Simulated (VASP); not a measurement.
# Ti9Si in VASP: notebook

Ti9Si is run at these levels: PBE+D3(BJ); tasks: single point.

Program: VASP 6.6.1. These are calculated values, not measurements. Logs are shortened: lines on timing, memory, paths and dates and some standing lists are left out, and cuts for length are marked.

## (1) The cell of the first run

The cell holds a slab with vacuum, 10 atoms: a = 4.495 Å, b = 5.288 Å, c = 22.413 Å, α = 90.00°, β = 90.00°, γ = 115.15°.

## (2) Single point, PBE+D3(BJ)

The input, INCAR:

```
SYSTEM = Ti9Si
PREC     = Accurate       ! precision mode
ENCUT    = 520            ! plane-wave cutoff, eV
EDIFF    = 1E-6           ! SCF threshold, eV
ISMEAR   = 0              ! smearing method
SIGMA    = 0.1            ! smearing width, eV
LREAL    = .False.        ! projectors in reciprocal space
LASPH    = .True.         ! aspherical terms in the spheres
NELM     = 60             ! most SCF steps
ALGO     = Normal         ! electronic algorithm
ISIF     = 2              ! what is computed and relaxed
LWAVE    = .False.        ! write WAVECAR
LCHARG   = .False.        ! write CHGCAR
LDIPOL   = .True.       
IDIPOL   = 3            
DIPOL    = 0.5 0.5 0.318
GGA      = PE             ! functional
IVDW     = 12             ! dispersion correction
NBANDS   = 67             ! bands
```

The input, KPOINTS:

```
Automatic mesh
0
Gamma
  7 6 1
  0 0 0
```

The input, POSCAR:

```
Ti9Si
1.0
    4.4945043382      0.0000000000      0.0000000000
   -2.2472521691      4.7862921018      0.0000000000
    0.0000000000      0.0000000000     22.4132660637
Ti Si
9 1
Direct
    0.5255594000      0.0511188000      0.1784657349
    0.8306712800      0.6613425600      0.1953093904
    0.1357831600      0.2715663200      0.2121530459
    0.3562306800      0.7124613600      0.2795276677
    0.6645445056      0.3290253357      0.2959575213
    0.9709277949      0.9415834331      0.3131009545
    0.1918593660      0.3842771862      0.3807438705
    0.5022405383      0.0046866772      0.3942145273
    0.8055868414      0.6113259178      0.4155247181
    0.8055868414      0.6113259178      0.5136808723
```

Potentials or basis: VASP PAW PBE potentials, release 64 (Ti_sv, Si).

Run with:

```
> cat potpaw_PBE.64/Ti_sv/POTCAR potpaw_PBE.64/Si/POTCAR > POTCAR
> mpirun -np 1 vasp_std > vasp.out
```

OUTCAR:

```text
SYSTEM = Ti9Si
   PREC = Accurate
   ENCUT = 520
   EDIFF = 1E-6
   ISMEAR = 0
   LREAL = .False.
   LASPH = .True.
   NELM = 60
   ISIF = 2
   GGA = PE
   IVDW = 12
 IVDW          = 12

 ion  position               nearest neighbor table
   1  0.526  0.051  0.178-   3 2.59   3 2.59   4 2.79
   2  0.831  0.661  0.195-   5 2.76
   3  0.136  0.272  0.212-   4 2.59   1 2.59   1 2.59   6 2.76
   4  0.356  0.712  0.280-   3 2.59   6 2.61   6 2.61   7 2.76   1 2.79
   5  0.665  0.329  0.296-   8 2.69   2 2.76
   6  0.971  0.942  0.313-   7 2.61   4 2.61   4 2.61   3 2.76   9 2.79   8 2.91   8 2.91
   7  0.192  0.384  0.381-   6 2.61   9 2.61   9 2.62   4 2.76   8 2.90   8 2.91
   8  0.502  0.005  0.394-   5 2.69   7 2.90   6 2.91   7 2.91   6 2.91
   9  0.806  0.611  0.416-  10 2.20   7 2.61   7 2.62   6 2.79
  10  0.806  0.611  0.514-   9 2.20

  LATTYP: Found a base centered orthorhombic cell.
 ALAT       =     4.4945043382
 B/A-ratio  =     2.1298420211
 C/A-ratio  =     4.9868159817

  Lattice vectors:

 A1 = (   2.2472521691,  -4.7862921018,   0.0000000000)
 A2 = (   2.2472521691,   4.7862921018,   0.0000000000)
 A3 = (   0.0000000000,   0.0000000000,  22.4132660637)

Analysis of symmetry for initial positions (statically):
=====================================================================
 Subroutine PRICEL returns:
 Original cell was already a primitive cell.

 Routine SETGRP: Setting up the symmetry group for a
 base centered orthorhombic supercell.

 Subroutine GETGRP returns: Found  1 space group operations
 (whereof  1 operations were pure point group operations)
 out of a pool of  8 trial point group operations.

The static configuration has the point symmetry C_1 .

Analysis of symmetry for dynamics (positions and initial velocities):
=====================================================================
 Subroutine PRICEL returns:
 Original cell was already a primitive cell.

 Routine SETGRP: Setting up the symmetry group for a
 base centered orthorhombic supercell.

 Subroutine GETGRP returns: Found  1 space group operations
 (whereof  1 operations were pure point group operations)
 out of a pool of  8 trial point group operations.

The dynamic configuration has the point symmetry C_1 .

 Subroutine INISYM returns: Found  1 space group operations
 (whereof  1 operations are pure point group operations),
 and found     1 'primitive' translations

----------------------------------------------------------------------------------------

                                     Primitive cell

  volume of cell :     482.1544

  direct lattice vectors                    reciprocal lattice vectors
     4.494504338  0.000000000  0.000000000     0.222493945  0.104464999  0.000000000
    -2.247252169  4.786292102  0.000000000     0.000000000  0.208929998  0.000000000
     0.000000000  0.000000000 22.413266064     0.000000000  0.000000000  0.044616434

  length of vectors
     4.494504338  5.287601951 22.413266064     0.245797664  0.208929998  0.044616434

  position of ions in fractional coordinates (direct lattice)
     0.525559400  0.051118800  0.178465735
     0.830671280  0.661342560  0.195309390
     0.135783160  0.271566320  0.212153046
     0.356230680  0.712461360  0.279527668
     0.664544506  0.329025336  0.295957521
     0.970927795  0.941583433  0.313100955
     0.191859366  0.384277186  0.380743870
     0.502240538  0.004686677  0.394214527
     0.805586841  0.611325918  0.415524718
     0.805586841  0.611325918  0.513680872

  ion indices of the primitive-cell ions
   primitive index   ion index
                 1           1
                 2           2
                 3           3
                 4           4
                 5           5
                 6           6
                 7           7
                 8           8
                 9           9
                10          10

----------------------------------------------------------------------------------------

 KPOINTS: Automatic mesh

Automatic generation of k-mesh.
 Grid dimensions read from file:
 generate k-points for:    7    6    1

 Generating k-lattice:

  Cartesian coordinates                     Fractional coordinates (reciprocal lattice)
     0.031784849  0.014923571  0.000000000     0.142857143  0.000000000  0.000000000
     0.000000000  0.034821666  0.000000000     0.000000000  0.166666667  0.000000000
     0.000000000  0.000000000  0.044616434     0.000000000  0.000000000  1.000000000

  Length of vectors
     0.035113952  0.034821666  0.044616434

  Shift w.r.t. Gamma in fractional coordinates (k-lattice)
     0.000000000  0.000000000  0.000000000

 -----------------------------------------------------------------------------
|                                                                             |
|           W    W    AA    RRRRR   N    N  II  N    N   GGGG   !!!           |
|           W    W   A  A   R    R  NN   N  II  NN   N  G    G  !!!           |
|           W    W  A    A  R    R  N N  N  II  N N  N  G       !!!           |
|           W WW W  AAAAAA  RRRRR   N  N N  II  N  N N  G  GGG   !            |
|           WW  WW  A    A  R   R   N   NN  II  N   NN  G    G                |
|           W    W  A    A  R    R  N    N  II  N    N   GGGG   !!!           |
|                                                                             |
|     Your reciprocal lattice and k-lattice belong to different lattice       |
|     classes:                                                                |
|                                                                             |
|        The reciprocal lattice is base centered orthorhombic,                |
|        whereas your k-lattice is simple monoclinic.                         |
|                                                                             |
|     Results are often still useful ...                                      |
|                                                                             |
 -----------------------------------------------------------------------------

 WARNING: IBZKPT: internal override: KBLOWUP is changed to .FALSE.
      ... skipping the blow-up phase ...

 Subroutine IBZKPT returns following result:
 ===========================================

 Found     22 irreducible k-points:

 Following reciprocal coordinates:
            Coordinates               Weight
  0.000000  0.000000  0.000000      1.000000
  0.142857  0.000000  0.000000      2.000000
  0.285714  0.000000  0.000000      2.000000
  0.428571  0.000000  0.000000      2.000000
  0.000000  0.166667  0.000000      2.000000
  0.142857  0.166667  0.000000      2.000000
[... 14 lines left out ...]
  0.285714  0.500000  0.000000      2.000000
  0.428571  0.500000  0.000000      2.000000
   k-points           NKPTS =     22   k-points in BZ     NKDIM =     22   number of bands    NBANDS=     67
   number of dos      NEDOS =    301   number of ions     NIONS =     10
   total plane-waves  NPLWV = 241920
   dimension x,y,z NGX =    36 NGY =   40 NGZ =  168
   dimension x,y,z NGXF=    72 NGYF=   80 NGZF=  336
   ions per type =               9   1
   NGX,Y,Z   is equivalent  to a cutoff of  13.32, 12.58, 12.46 a.u.
   NGXF,Y,Z  is equivalent  to a cutoff of  26.63, 25.15, 24.92 a.u.
 SYSTEM =  Ti9Si
   PREC   = accura    normal or accurate (medium, high low for compatibility)
   ISTART =      0    job   : 0-new  1-cont  2-samecut
   ICHARG =      2    charge: 1-file 2-atom 10-const
   ISPIN  =      1    spin polarized calculation?
   LNONCOLLINEAR =      F non collinear calculations
   LSORBIT =      F    spin-orbit coupling
   LASPH  =      T    aspherical Exc in radial PAW
   ENCUT  =  520.0 eV  38.22 Ry    6.18 a.u.   8.36  9.83 41.67*2*pi/ulx,y,z
   NELM   =     60;   NELMIN=  2; NELMDL= -5     # of ELM steps
   EDIFF  = 0.1E-05   stopping-criterion for ELM
   LREAL  =      F    real-space projection
   EDIFFG = 0.1E-04   stopping-criterion for IOM
   NSW    =      0    number of steps for IOM
   IBRION =     -1    ionic relax: 0-MD 1-quasi-New 2-CG
   NFREE  =      0    steps in history (QN), initial steepest desc. (CG)
   ISIF   =      2    stress and relaxation
   ISYM   =      2    0-nonsym 1-usesym 2-fastsym
   POTIM  = 0.5000    time-step for ionic-motion
   TEBEG  =    0.0;   TEEND  =   0.0 temperature during run
   PSTRESS=    0.0 pullay stress
   NELECT =     112.0000    total number of electrons
   NUPDOWN=      -1.0000    fix difference up-down
   EMIN   =  10.00;   EMAX   =-10.00  energy-range for DOS
   EFERMI =   0.00;   METHOD = LEGACY
   ISMEAR =     0;   SIGMA  =   0.10  broadening in eV -4-tet -1-fermi 0-gaus
   EFERMI_NEDOS =   21; number of points for ismear=-14 and -15
   IALGO  =     38    algorithm
   IMIX   =      4    mixing-type and parameters
     AMIX     =   0.40;   BMIX     =  1.00
     AMIX_MAG =   1.60;   BMIX_MAG =  1.00
  volume/ion in A,a.u.               =      48.22       325.37
  Fermi-wavevector in a.u.,A,eV,Ry     =   1.006357  1.901739 13.779363  1.012755
  Thomas-Fermi vector in A             =   2.139094
   LORBIT       =      0    0 simple, 1 ext, 2 COOP (PROOUT), +10 PAW based schemes
   GGA     = PE    functional components
   LHFCALC =     F    Hartree Fock is set to
   AEXX    =    0.0000 exact exchange contribution
   IVDW    =    12    specifies the selected vdW correction
   LEPSILON=     F    determine dielectric tensor
   LRPA    =     F    only Hartree local field effects (RPA)
 non-spin polarized calculation
 Gauss-broadening in eV      SIGMA  =   0.10
  energy-cutoff  :      520.00
  volume of cell :      482.15
 maximum number of plane-waves:     13031
 NGX is ok and might be reduce to    36

 dipolmoment           0.000000      0.000000     -0.014904 electrons x Angstroem

 number of electron     112.0000010 magnetization

 dipolmoment           0.000000      0.000000      0.108631 electrons x Angstroem

 Free energy of the ion-electron system (eV)
  ---------------------------------------------------
  ext. energy  EPLUGINS =         0.00000000
  ---------------------------------------------------
  free energy    TOTEN  =       -68.37099233 eV

  energy without entropy =      -68.28760890  energy(sigma->0) =      -68.32930062

 E-fermi :   0.1065     XC(G=0):  -5.0980

 val. band max:        0.0907679875   @ k =   0.0000   0.5000   0.0000
 cond. band min:       0.1268621591   @ k =   0.4286   0.3333   0.0000
 fundamental gap:      0.0360941716
 Fermi energy:         0.1064882703

 k-point     1 :       0.0000    0.0000    0.0000
  band No.  band energies     occupation
      1     -56.7833      2.00000
      2     -56.7575      2.00000
      3     -56.6833      2.00000
      4     -56.5326      2.00000
      5     -56.4620      2.00000
      6     -56.3901      2.00000
[... 59 lines left out ...]
     66       1.2437      0.00000
     67       1.3428      0.00000
[... 1468 lines left out ...]
     66       1.1530      0.00000
     67       1.3376      0.00000

------------------------ aborting loop because EDIFF is reached ----------------------------------------

 vacuum level on the upper side and lower side of the slab       (xc-potential included)         0.266        -0.668

 Edisp (eV)   -4.22334

 E8    (eV) :    -2.0670

  FORCE on cell =-STRESS in cart. coord.  units (eV):
  Direction    XX          YY          ZZ          XY          YZ          ZX
  --------------------------------------------------------------------------------------
  -------------------------------------------------------------------------------------
  Total      -6.05577    -5.44882     2.14700     0.00423    -0.12717     0.00075
  in kB     -20.12305   -18.10619     7.13438     0.01407    -0.42257     0.00249
  external pressure =      -10.36 kB  Pullay stress =        0.00 kB

 VOLUME and BASIS-vectors are now :
 -----------------------------------------------------------------------------
  energy-cutoff  :      520.00
  volume of cell :      482.15
      direct lattice vectors                 reciprocal lattice vectors
     4.494504338  0.000000000  0.000000000     0.222493945  0.104464999  0.000000000
    -2.247252169  4.786292102  0.000000000     0.000000000  0.208929998  0.000000000
     0.000000000  0.000000000 22.413266064     0.000000000  0.000000000  0.044616434

 POSITION                                       TOTAL-FORCE (eV/Angst)
 -----------------------------------------------------------------------------------
      2.24725      0.24467      4.00000         0.000114     -0.069665     -0.027860
      2.24725      3.16538      4.37752        -0.001397     -0.254734      0.371387
      0.00000      1.29980      4.75504         0.000330      0.141891     -0.057197
      0.00000      3.41005      6.26513         0.005066      0.304206     -0.213673
      2.24740      1.57481      6.63337        -0.002162      0.010760     -0.029289
      2.24786      4.50669      7.01761        -0.001439     -0.114454      0.177259
     -0.00125      1.83926      8.53371         0.004916     -0.146842      0.748752
      2.24679      0.02243      8.83564         0.002590     -0.273093      1.144931
      2.24691      2.92598      9.31327        -0.010338      0.701643     -4.146574
      2.24691      2.92598     11.51327         0.002319     -0.299710      2.032264
 -----------------------------------------------------------------------------------
    total drift:                                0.001344      0.000428     -0.000477

  FREE ENERGIE OF THE ION-ELECTRON SYSTEM (eV)
  ---------------------------------------------------
  free  energy   TOTEN  =       -72.5943289777 eV

  energy  without entropy=      -72.5109455459  energy(sigma->0) =      -72.55263726

 vacuum level on the upper side and lower side of the slab         4.950         3.991
```

It took 27 min on 1 thread of Intel Xeon 6975P-C (Granite Rapids), shared host; peak memory 0.82 GiB.

What came out:

```
Free energy                : -72.5943 eV
Largest force              : 4.206 eV/Å
Band gap on the k mesh     : zero (bands 56 and 57 overlap by 0.09 eV)
Dispersion energy per atom : -0.422 eV
```

Forces on the atoms (eV/Å):
```
Ti   0.000 -0.070 -0.028
Ti  -0.001 -0.255  0.371
Ti   0.000  0.142 -0.057
Ti   0.005  0.304 -0.214
Ti  -0.002  0.011 -0.029
Ti  -0.001 -0.114  0.177
Ti   0.005 -0.147  0.749
Ti   0.003 -0.273  1.145
Ti  -0.010  0.702 -4.147
Si   0.002 -0.300  2.032
```

(Continued in part 2 of 2.)

The gap in the log of VASP goes by the Fermi energy; the results here count the filled bands.